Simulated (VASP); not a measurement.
# HfZrS4 (an interface model) in VASP: single point with PBE+D3(BJ)

Aim: the single point of HfZrS4 (an interface model) with PBE+D3(BJ).

Program: VASP 6.6.1. These are calculated values, not measurements. Logs are shortened: lines on timing, memory, paths and dates and some standing lists are left out, and cuts for length are marked.

## (1) The cell of the first run

The cell holds layers of an interface, 6 atoms: a = 3.648 Å, b = 3.648 Å, c = 23.980 Å, α = 90.00°, β = 90.00°, γ = 120.00°.

## (2) Single point, PBE+D3(BJ)

Input file INCAR:

```
SYSTEM = HfZrS4
PREC     = Accurate       ! precision mode
ENCUT    = 400            ! plane-wave cutoff, eV
EDIFF    = 1E-6           ! SCF threshold, eV
ISMEAR   = 0              ! smearing method
SIGMA    = 0.04           ! smearing width, eV
LREAL    = .False.        ! projectors in reciprocal space
LASPH    = .True.         ! aspherical terms in the spheres
NELM     = 120            ! most SCF steps
ALGO     = Normal         ! electronic algorithm
ISIF     = 2              ! what is computed and relaxed
LWAVE    = .False.        ! write WAVECAR
LCHARG   = .False.        ! write CHGCAR
LDIPOL   = .True.       
IDIPOL   = 3            
DIPOL    = 0.5 0.5 0.500
GGA      = PE             ! functional
IVDW     = 12             ! dispersion correction
NBANDS   = 32             ! bands
GGA_COMPAT= .False.      
NELMDL   = -8
```

Input file KPOINTS:

```
Automatic mesh
0
Gamma
  12 12 1
  0 0 0
```

Input file POSCAR:

```
HfZrS4
1.0
    3.6484476651      0.0000000000      0.0000000000
   -1.8242238325      3.1596483623      0.0000000000
    0.0000000000      0.0000000000     23.9800000000
S Hf Zr
4 1 1
Direct
    0.3333333333      0.6666666667      0.3168106024
    0.6666666667      0.3333333333      0.4368532731
    0.0000000000      0.0000000000      0.5620207559
    0.3333333333      0.6666666667      0.6834858943
    0.0000000000      0.0000000000      0.3769107683
    0.6666666667      0.3333333333      0.6226676635
```

Potentials or basis: VASP PAW PBE potentials, release 64 (S, Hf_pv, Zr_sv).

The run is started by

```console
$ cat potpaw_PBE.64/S/POTCAR potpaw_PBE.64/Hf_pv/POTCAR potpaw_PBE.64/Zr_sv/POTCAR > POTCAR
$ mpirun -np 1 vasp_std > vasp.out
```

OUTCAR:

```text
SYSTEM = HfZrS4
   PREC = Accurate
   ENCUT = 400
   EDIFF = 1E-6
   ISMEAR = 0
   LREAL = .False.
   LASPH = .True.
   NELM = 120
   ISIF = 2
   GGA = PE
   IVDW = 12
   NELMDL = -8
 IVDW          = 12

 ion  position               nearest neighbor table
   1  0.333  0.667  0.317-   5 2.55   5 2.55   5 2.55
   2  0.667  0.333  0.437-   5 2.55   5 2.55   5 2.55
   3  0.000  0.000  0.562-   6 2.56   6 2.56   6 2.56
   4  0.333  0.667  0.683-   6 2.56   6 2.56   6 2.56
   5  0.000  0.000  0.377-   2 2.55   2 2.55   2 2.55   1 2.55   1 2.55   1 2.55
   6  0.667  0.333  0.623-   3 2.56   3 2.56   3 2.56   4 2.56   4 2.56   4 2.56

  LATTYP: Found a hexagonal cell.
 ALAT       =     3.6484476651
 C/A-ratio  =     6.5726583471

  Lattice vectors:

 A1 = (   3.6484476651,   0.0000000000,   0.0000000000)
 A2 = (  -1.8242238325,   3.1596483623,   0.0000000000)
 A3 = (   0.0000000000,   0.0000000000,  23.9800000000)

Analysis of symmetry for initial positions (statically):
=====================================================================
 Subroutine PRICEL returns:
 Original cell was already a primitive cell.

 Routine SETGRP: Setting up the symmetry group for a
 hexagonal supercell.

 Subroutine GETGRP returns: Found  6 space group operations
 (whereof  6 operations were pure point group operations)
 out of a pool of 24 trial point group operations.

The static configuration has the point symmetry C_3v.

Analysis of symmetry for dynamics (positions and initial velocities):
=====================================================================
 Subroutine PRICEL returns:
 Original cell was already a primitive cell.

 Routine SETGRP: Setting up the symmetry group for a
 hexagonal supercell.

 Subroutine GETGRP returns: Found  6 space group operations
 (whereof  6 operations were pure point group operations)
 out of a pool of 24 trial point group operations.

The dynamic configuration has the point symmetry C_3v.

 Subroutine INISYM returns: Found  6 space group operations
 (whereof  6 operations are pure point group operations),
 and found     1 'primitive' translations

----------------------------------------------------------------------------------------

                                     Primitive cell

  volume of cell :     276.4369

  direct lattice vectors                    reciprocal lattice vectors
     3.648447665  0.000000000  0.000000000     0.274089172  0.158245457  0.000000000
    -1.824223832  3.159648362  0.000000000     0.000000000  0.316490915  0.000000000
     0.000000000  0.000000000 23.980000000     0.000000000  0.000000000  0.041701418
[... 99 lines left out ...]
   EMIN   =  10.00;   EMAX   =-10.00  energy-range for DOS
   EFERMI =   0.00;   METHOD = LEGACY
   ISMEAR =     0;   SIGMA  =   0.04  broadening in eV -4-tet -1-fermi 0-gaus
   EFERMI_NEDOS =   21; number of points for ismear=-14 and -15
   IALGO  =     38    algorithm
   IMIX   =      4    mixing-type and parameters
     AMIX     =   0.40;   BMIX     =  1.00
     AMIX_MAG =   1.60;   BMIX_MAG =  1.00
  volume/ion in A,a.u.               =      46.07       310.91
  Fermi-wavevector in a.u.,A,eV,Ry     =   0.900455  1.701614 11.031869  0.810819
  Thomas-Fermi vector in A             =   2.023415
   LORBIT       =      0    0 simple, 1 ext, 2 COOP (PROOUT), +10 PAW based schemes
   GGA     = PE    functional components
   LHFCALC =     F    Hartree Fock is set to
   AEXX    =    0.0000 exact exchange contribution
   IVDW    =    12    specifies the selected vdW correction
   LEPSILON=     F    determine dielectric tensor
   LRPA    =     F    only Hartree local field effects (RPA)
 non-spin polarized calculation
 Gauss-broadening in eV      SIGMA  =   0.04
  energy-cutoff  :      400.00
  volume of cell :      276.44
 maximum number of plane-waves:      5076
 NGX is ok and might be reduce to    24
   NGX = 11   NGY = 11   NGZ = 79

 dipolmoment           0.000000      0.000000     -0.001580 electrons x Angstroem

 number of electron      46.0000010 magnetization

 dipolmoment           0.000000      0.000000      0.001131 electrons x Angstroem

 Free energy of the ion-electron system (eV)
  ---------------------------------------------------
  ext. energy  EPLUGINS =         0.00000000
  ---------------------------------------------------
  free energy    TOTEN  =       -44.30151477 eV

  energy without entropy =      -44.30151477  energy(sigma->0) =      -44.30151477

 E-fermi :  -1.1464     XC(G=0):  -5.0985

 val. band max:       -1.3711178017   @ k =   0.0000   0.0000   0.0000
 cond. band min:      -0.3486420902   @ k =   0.5000  -0.0000   0.0000
 fundamental gap:      1.0224757115
 Fermi energy:        -1.1464086699

 k-point     1 :       0.0000    0.0000    0.0000
  band No.  band energies     occupation
      1     -50.2288      2.00000
      2     -32.0709      2.00000
      3     -31.9585      2.00000
      4     -31.9585      2.00000
      5     -28.2992      2.00000
      6     -28.1378      2.00000
[... 654 lines left out ...]
     31       3.9809      0.00000
     32       4.5297      0.00000

------------------------ aborting loop because EDIFF is reached ----------------------------------------

 vacuum level on the upper side and lower side of the slab       (xc-potential included)        -0.152        -0.174

 Edisp (eV)   -1.70260

 E8    (eV) :    -0.7510

  FORCE on cell =-STRESS in cart. coord.  units (eV):
  Direction    XX          YY          ZZ          XY          YZ          ZX
  --------------------------------------------------------------------------------------
  -------------------------------------------------------------------------------------
  Total      -0.98707    -0.98707    -0.24301    -0.00000     0.00000     0.00000
  in kB      -5.72089    -5.72089    -1.40843    -0.00000     0.00000     0.00000
  external pressure =       -4.28 kB  Pullay stress =        0.00 kB

 VOLUME and BASIS-vectors are now :
 -----------------------------------------------------------------------------
  energy-cutoff  :      400.00
  volume of cell :      276.44
      direct lattice vectors                 reciprocal lattice vectors
     3.648447665  0.000000000  0.000000000     0.274089172  0.158245457  0.000000000
    -1.824223832  3.159648362  0.000000000     0.000000000  0.316490915  0.000000000
     0.000000000  0.000000000 23.980000000     0.000000000  0.000000000  0.041701418

 POSITION                                       TOTAL-FORCE (eV/Angst)
 -----------------------------------------------------------------------------------
     -0.00000      2.10643      7.59712         0.000000     -0.000000      0.064019
      1.82422      1.05322     10.47574        -0.000000     -0.000000     -0.063966
      0.00000      0.00000     13.47726        -0.000000      0.000000     -0.007489
     -0.00000      2.10643     16.38999         0.000000     -0.000000      0.007533
      0.00000      0.00000      9.03832        -0.000000     -0.000000     -0.000966
      1.82422      1.05322     14.93157         0.000000      0.000000      0.000868
 -----------------------------------------------------------------------------------
    total drift:                               -0.000000      0.000000      0.000205

  FREE ENERGIE OF THE ION-ELECTRON SYSTEM (eV)
  ---------------------------------------------------
  free  energy   TOTEN  =       -46.0041120753 eV

  energy  without entropy=      -46.0041120753  energy(sigma->0) =      -46.00411208

 vacuum level on the upper side and lower side of the slab         4.875         4.851
```

OSZICAR:

```text
N       E                     dE             d eps       ncg     rms          rms(c)
DAV:   1     0.292294794139E+03    0.29229E+03   -0.18766E+04  1400   0.972E+02
DAV:   2    -0.173171138574E+02   -0.30961E+03   -0.30057E+03  1616   0.252E+02
DAV:   3    -0.466988612474E+02   -0.29382E+02   -0.29085E+02  1832   0.691E+01
[... 19 lines left out ...]
DAV:  23    -0.443014873878E+02   -0.26496E-04   -0.78525E-07  1104   0.208E-03    0.170E-03
DAV:  24    -0.443015060885E+02   -0.18701E-04   -0.78276E-07  1112   0.170E-03    0.142E-03
DAV:  25    -0.443015108217E+02   -0.47331E-05   -0.16601E-07  1080   0.110E-03    0.779E-04
DAV:  26    -0.443015139579E+02   -0.31362E-05   -0.16918E-07  1024   0.828E-04    0.507E-04
DAV:  27    -0.443015147676E+02   -0.80971E-06   -0.42525E-08  1032   0.432E-04
   1 F= -.46004112E+02 E0= -.46004112E+02  d E =-.617011E-17
```

Run time: 5 min. Hardware: 1 thread of Intel Xeon 8481C, shared host; peak memory 0.35 GiB.

What came out:

```yaml
Free_energy: -46.0041 eV
Largest_force: 0.064 eV/Å
Band_gap_on_the_k_mesh: 1.02 eV (least direct gap 1.68 eV)
Dispersion_energy_per_atom: -0.284 eV
```

Forces in eV/Å, atoms in the order of the input:
```
S    0.000  0.000  0.064
S    0.000  0.000 -0.064
S    0.000  0.000 -0.007
S    0.000  0.000  0.008
Hf   0.000  0.000 -0.001
Zr   0.000  0.000  0.001
```

Caveat: spin-orbit coupling is left out, which moves the levels of the heavy elements.
